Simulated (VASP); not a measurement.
# SBr3 (I4/mmm) in VASP: further runs, part 2 of 2

VASP 6.6.1. Earlier steps stand in the parts before.

## Step 5: Single point, PBE

This run uses another cell than the first one, of 30.61 Å³/atom.

INCAR reads:

```
SYSTEM = SBr3
  PREC = Accurate
  ENCUT = 520
  EDIFF = 1E-6
  ISMEAR = -1
  SIGMA = 0.05
  LREAL = .FALSE.
  LASPH = .TRUE.
  NELM = 60
  ALGO = Normal
  ISIF = 2
  LWAVE = .FALSE.
  LCHARG = .TRUE.
  GGA = PE
  LELF = .TRUE.
  LVHAR = .TRUE.
  NBANDS = 22
```

KPOINTS reads:

```
regular mesh
0
G
  10 10 10
  0 0 0
```

POSCAR reads:

```
SBr3
1.0
   -1.9415190000      1.9415190000      8.1206400000
    1.9415190000     -1.9415190000      8.1206400000
    1.9415190000      1.9415190000     -8.1206400000
Br S
3 1
Direct
    0.5000000000      0.5000000000      0.0000000000
    0.2500000000      0.7500000000      0.5000000000
    0.7500000000      0.2500000000      0.5000000000
    0.0000000000      0.0000000000      0.0000000000
```

The run is started by

```sh
cat potpaw_PBE.64/Br/POTCAR potpaw_PBE.64/S/POTCAR > POTCAR
mpirun -np 1 vasp_std > vasp.out
```

It took 23 min on 1 thread of Oxide Virtual Turin-like, shared host; peak memory 0.61 GiB.

Results (log left out):

```
Free energy            : -7.3215 eV
Pressure               : 0.2 GPa
Band gap on the k mesh : zero (an odd number of electrons rules out a gap without spin polarisation)
```

Levels at points of the mesh, in eV from the Fermi level:
| k point | band 12 | band 13 | band 14 | band 15 | band 16 | band 17 |
| --- | --- | --- | --- | --- | --- | --- |
| (0.00, 0.00, 0.00) | 0.29 | 1.09 | 1.09 | 1.91 | 1.91 | 4.75 |
| (0.50, 0.00, 0.00) | -2.21 | -2.06 | -1.30 | -1.29 | -0.97 | 7.34 |
| (0.50, 0.50, 0.00) | -0.68 | 2.29 | 2.29 | 3.01 | 3.01 | 6.16 |
| (0.50, 0.50, 0.50) | 0.28 | 1.09 | 1.09 | 1.91 | 1.91 | 4.96 |

Caveat: an odd number of electrons without spin polarisation forces a metal; a magnetic or distorted state may lie lower.

## Step 6: Single point, PBE

This run uses another cell than the first one, of 30.61 Å³/atom.

INCAR reads:

```
PREC     = Accurate       # precision mode
ENCUT    = 520            # plane-wave cutoff, eV
EDIFF    = 1E-6           # SCF threshold, eV
ISMEAR   = -1             # smearing method
SIGMA    = 0.05           # smearing width, eV
LREAL    = F              # projectors in reciprocal space
LASPH    = T              # aspherical terms in the spheres
NELM     = 60             # most SCF steps
ALGO     = Normal         # electronic algorithm
ISIF     = 2              # what is computed and relaxed
LWAVE    = F              # write WAVECAR
LCHARG   = F              # write CHGCAR
GGA      = PE             # functional
NBANDS   = 22             # bands
```

KPOINTS reads:

```
regular mesh
0
Gamma
  10 10 10
```

POSCAR is that of step 5.

Potentials or basis: VASP PAW PBE potentials, release 64 (Br, S).

The run is started by

```sh
cat potpaw_PBE.64/Br/POTCAR potpaw_PBE.64/S/POTCAR > POTCAR
mpirun -np 1 vasp_std > vasp.out
```

OUTCAR:

```text
PREC = Accurate
   ENCUT = 520
   EDIFF = 1E-6
   ISMEAR = -1
   LREAL = F
   LASPH = T
   NELM = 60
   ISIF = 2
   GGA = PE

 ion  position               nearest neighbor table
   1  0.500  0.500  0.000-   4 2.75   4 2.75   4 2.75   4 2.75
   2  0.250  0.750  0.500-   3 2.75   3 2.75   3 2.75   3 2.75
   3  0.750  0.250  0.500-   2 2.75   2 2.75   2 2.75   2 2.75
   4  0.000  0.000  0.000-   1 2.75   1 2.75   1 2.75   1 2.75

  LATTYP: Found a body centered tetragonal cell.
 ALAT       =     3.8830380000
 C/A-ratio  =     4.1826219573

  Lattice vectors:

 A1 = (  -1.9415190000,   1.9415190000,   8.1206400000)
 A2 = (   1.9415190000,  -1.9415190000,   8.1206400000)
 A3 = (   1.9415190000,   1.9415190000,  -8.1206400000)

Analysis of symmetry for initial positions (statically):
=====================================================================
 Subroutine PRICEL returns:
 Original cell was already a primitive cell.

 Routine SETGRP: Setting up the symmetry group for a
 body centered tetragonal supercell.

 Subroutine GETGRP returns: Found 16 space group operations
 (whereof 16 operations were pure point group operations)
 out of a pool of 16 trial point group operations.

The static configuration has the point symmetry D_4h.

Analysis of symmetry for dynamics (positions and initial velocities):
=====================================================================
 Subroutine PRICEL returns:
 Original cell was already a primitive cell.

 Routine SETGRP: Setting up the symmetry group for a
 body centered tetragonal supercell.

 Subroutine GETGRP returns: Found 16 space group operations
 (whereof 16 operations were pure point group operations)
 out of a pool of 16 trial point group operations.

The dynamic configuration has the point symmetry D_4h.
[... 117 lines left out ...]
   EFERMI =   0.00;   METHOD = LEGACY
   ISMEAR =    -1;   SIGMA  =   0.05  broadening in eV -4-tet -1-fermi 0-gaus
   EFERMI_NEDOS =   21; number of points for ismear=-14 and -15
   IALGO  =     38    algorithm
   IMIX   =      4    mixing-type and parameters
     AMIX     =   0.40;   BMIX     =  1.00
     AMIX_MAG =   1.60;   BMIX_MAG =  1.00
  volume/ion in A,a.u.               =      30.61       206.57
  Fermi-wavevector in a.u.,A,eV,Ry     =   0.989050  1.869033 13.309489  0.978220
  Thomas-Fermi vector in A             =   2.120621
   LORBIT       =      0    0 simple, 1 ext, 2 COOP (PROOUT), +10 PAW based schemes
   GGA     = PE    functional components
   LHFCALC =     F    Hartree Fock is set to
   AEXX    =    0.0000 exact exchange contribution
   IVDW    =     0    specifies the selected vdW correction
   LEPSILON=     F    determine dielectric tensor
   LRPA    =     F    only Hartree local field effects (RPA)
 non-spin polarized calculation
  energy-cutoff  :      520.00
  volume of cell :      122.44
 maximum number of plane-waves:      3317
   NGX = 31   NGY = 31   NGZ = 31

 number of electron      26.9999998 magnetization

 Free energy of the ion-electron system (eV)
  ---------------------------------------------------
  ext. energy  EPLUGINS =         0.00000000
  ---------------------------------------------------
  free energy    TOTEN  =        -7.32146381 eV

  energy without entropy =       -7.29253303  energy(sigma->0) =       -7.30699842

 E-fermi :   1.0660     XC(G=0):  -8.1074

 val. band max:        1.0580054554   @ k =  -0.4000   0.4000   0.4000
 cond. band min:       1.1171647118   @ k =  -0.1000   0.1000   0.1000
 fundamental gap:      0.0591592564
 Fermi energy:         1.0660275320

 k-point     1 :       0.0000    0.0000    0.0000
  band No.  band energies     occupation
      1     -15.8399      2.00000
      2     -14.6772      2.00000
      3     -12.0275      2.00000
      4      -9.4479      2.00000
      5      -3.9029      2.00000
      6      -3.9029      2.00000
[... 589 lines left out ...]
     21      10.2824      0.00000
     22      10.4840      0.00000

 [... further k-points ...]

------------------------ aborting loop because EDIFF is reached ----------------------------------------

  FORCE on cell =-STRESS in cart. coord.  units (eV):
  Direction    XX          YY          ZZ          XY          YZ          ZX
  --------------------------------------------------------------------------------------
  -------------------------------------------------------------------------------------
  Total        0.1688308      0.1688308      0.1828769      0.0000000      0.0000000      0.0000000
  in kB        2.2091678      2.2091678      2.3929630      0.0000000      0.0000000      0.0000000
  external PRESSURE =       2.2704329 kB  Pullay stress =       0.0000000 kB

 VOLUME and BASIS-vectors are now :
 -----------------------------------------------------------------------------
  energy-cutoff  :      520.00
  volume of cell :      122.44
      direct lattice vectors                 reciprocal lattice vectors
    -1.941519000  1.941519000  8.120640000     0.000000000  0.257530315  0.061571502
     1.941519000 -1.941519000  8.120640000     0.257530315  0.000000000  0.061571502
     1.941519000  1.941519000 -8.120640000     0.257530315  0.257530315  0.000000000

 POSITION                                       TOTAL-FORCE (eV/Angst)
 -----------------------------------------------------------------------------------
      0.00000      0.00000      8.12064        -0.000000      0.000000     -0.000000
      1.94152     -0.00000      4.06032         0.000000     -0.000000      0.000000
     -0.00000      1.94152      4.06032         0.000000      0.000000     -0.000000
      0.00000      0.00000      0.00000        -0.000000      0.000000     -0.000000
 -----------------------------------------------------------------------------------
    total drift:                               -0.000000     -0.000000     -0.000000

  FREE ENERGIE OF THE ION-ELECTRON SYSTEM (eV)
  ---------------------------------------------------
  free  energy   TOTEN  =        -7.3214638107 eV

  energy  without entropy=       -7.2925330255  energy(sigma->0) =       -7.30699842
```

OSZICAR:

```text
N       E                     dE             d eps       ncg     rms          rms(c)
DAV:   1     0.162149351681E+03    0.16215E+03   -0.10820E+04  4488   0.997E+02
DAV:   2     0.488536158716E+01   -0.15726E+03   -0.15031E+03  6344   0.182E+02
DAV:   3    -0.758119962522E+01   -0.12467E+02   -0.12373E+02  5668   0.563E+01
DAV:   4    -0.772841015145E+01   -0.14721E+00   -0.14713E+00  5432   0.722E+00
DAV:   5    -0.773031296360E+01   -0.19028E-02   -0.19026E-02  5642   0.817E-01    0.133E+01
DAV:   6    -0.743529765127E+01    0.29502E+00   -0.88071E-01  5440   0.339E+00    0.914E+00
DAV:   7    -0.747110278301E+01   -0.35805E-01   -0.66714E-01  5334   0.259E+00    0.489E+00
DAV:   8    -0.732795847667E+01    0.14314E+00   -0.20875E-01  5328   0.186E+00    0.711E-01
DAV:   9    -0.732402305185E+01    0.39354E-02   -0.24633E-02  5442   0.629E-01    0.378E-01
DAV:  10    -0.732218872030E+01    0.18343E-02   -0.98850E-03  5358   0.277E-01    0.233E-01
DAV:  11    -0.732196365136E+01    0.22507E-03   -0.94305E-04  5370   0.150E-01    0.160E-01
DAV:  12    -0.732146062460E+01    0.50303E-03   -0.18784E-04  5424   0.659E-02    0.272E-02
DAV:  13    -0.732146263094E+01   -0.20063E-05   -0.32936E-05  5400   0.267E-02    0.568E-03
DAV:  14    -0.732146368837E+01   -0.10574E-05   -0.83121E-07  3796   0.530E-03    0.530E-03
DAV:  15    -0.732146381066E+01   -0.12230E-06   -0.31179E-07  3732   0.332E-03
   1 F= -.73214638E+01 E0= -.73069984E+01  d E =-.289308E-01
```

It took 17 min on 1 thread of Oxide Virtual Turin-like, shared host; peak memory 0.61 GiB.

Results:

* Free energy: -7.3215 eV
* Pressure: 0.2 GPa
* Band gap on the k mesh: zero (an odd number of electrons rules out a gap without spin polarisation)

Levels at points of the mesh, in eV from the Fermi level:
```
           k point  band 10  band 11  band 12  band 13  band 14  band 15  band 16  band 17  band 18  band 19
(0.00, 0.00, 0.00)    -3.03    -0.64     0.29     1.09     1.09     1.91     1.91     4.75     5.00     5.47
(0.50, 0.00, 0.00)    -2.60    -2.53    -2.21    -2.06    -1.30    -1.29    -0.97     7.34     7.43     8.68
(0.50, 0.50, 0.00)    -2.21    -2.13    -0.68     2.29     2.29     3.01     3.01     6.16     6.40     6.61
(0.50, 0.50, 0.50)    -3.42    -0.63     0.28     1.09     1.09     1.91     1.91     4.96     5.44     6.58
```

Caveat: an odd number of electrons without spin polarisation forces a metal; a magnetic or distorted state may lie lower.

## Step 7: Single point, PBE

This run uses another cell than the first one, of 31.22 Å³/atom.

INCAR reads:

```
  PREC = Accurate
  ENCUT = 520
  EDIFF = 1E-6
  ISMEAR = -1
  SIGMA = 0.05
  LREAL = False
  LASPH = True
  NELM = 80
  ALGO = Normal
  ISIF = 2
  LWAVE = False
  LCHARG = False
  GGA = PE
  NBANDS = 22
```

KPOINTS is that of step 6.

POSCAR reads:

```
SBr3
1.0
   -1.9543771164      1.9543771164      8.1744206402
    1.9543771164     -1.9543771164      8.1744206402
    1.9543771164      1.9543771164     -8.1744206402
Br S
3 1
Direct
    0.5000000000      0.5000000000      0.0000000000
    0.2500000000      0.7500000000      0.5000000000
    0.7500000000      0.2500000000      0.5000000000
    0.0000000000      0.0000000000      0.0000000000
```

The run is started by

```sh
cat potpaw_PBE.64/Br/POTCAR potpaw_PBE.64/S/POTCAR > POTCAR
mpirun -np 1 vasp_std > vasp.out
```

Run time: 12 min. Hardware: 1 thread of Oxide Virtual Turin-like, shared host; peak memory 0.63 GiB.

Results (log left out):

```
Free energy            : -7.3201 eV
Pressure               : -0.4 GPa
Band gap on the k mesh : zero (an odd number of electrons rules out a gap without spin polarisation)
```

Stress tensor (GPa, compression positive):
```
-0.73  0.00  0.00
 0.00 -0.73  0.00
 0.00  0.00  0.21
```

Levels at points of the mesh, in eV from the Fermi level:
| k point | band 10 | band 11 | band 12 | band 13 | band 14 | band 15 | band 16 | band 17 | band 18 | band 19 |
| --- | --- | --- | --- | --- | --- | --- | --- | --- | --- | --- |
| (0.00, 0.00, 0.00) | -2.94 | -0.62 | 0.29 | 1.05 | 1.05 | 1.86 | 1.86 | 4.82 | 5.12 | 5.57 |
| (0.50, 0.00, 0.00) | -2.51 | -2.47 | -2.15 | -2.04 | -1.28 | -1.24 | -0.92 | 7.38 | 7.47 | 8.67 |
| (0.50, 0.50, 0.00) | -2.14 | -2.08 | -0.64 | 2.21 | 2.21 | 2.92 | 2.92 | 6.25 | 6.47 | 6.70 |
| (0.50, 0.50, 0.50) | -3.32 | -0.61 | 0.28 | 1.05 | 1.05 | 1.86 | 1.86 | 5.08 | 5.53 | 6.60 |

Caveat: an odd number of electrons without spin polarisation forces a metal; a magnetic or distorted state may lie lower.

## Step 8: Overview

```tsv
cell	gap on the mesh (eV)	pressure (GPa)
a = 8.397 Å, angles 153.8, 153.8, 37.4°, 4 atoms	none	2.7
a = 8.456 Å, angles 153.8, 153.8, 37.4°, 4 atoms	none	1.8
a = 8.515 Å, angles 153.8, 153.8, 37.4°, 4 atoms	none	1.0
a = 8.572 Å, angles 153.8, 153.8, 37.4°, 4 atoms	none	0.2
a = 8.629 Å, angles 153.8, 153.8, 37.4°, 4 atoms	none	-0.4
```

Alike in all rows: task single point; level PBE; potentials or basis VASP PAW PBE potentials, release 64 (Br, S); no spin polarisation; k mesh 10 × 10 × 10; cutoff (eV) 520; smearing fermi-dirac 0.05 eV.

Caveats: an odd number of electrons without spin polarisation forces a metal; a magnetic or distorted state may lie lower.

Absolute energies hang on the potentials; compare differences alone.

The gap in the log of VASP goes by the Fermi energy; the results here count the filled bands.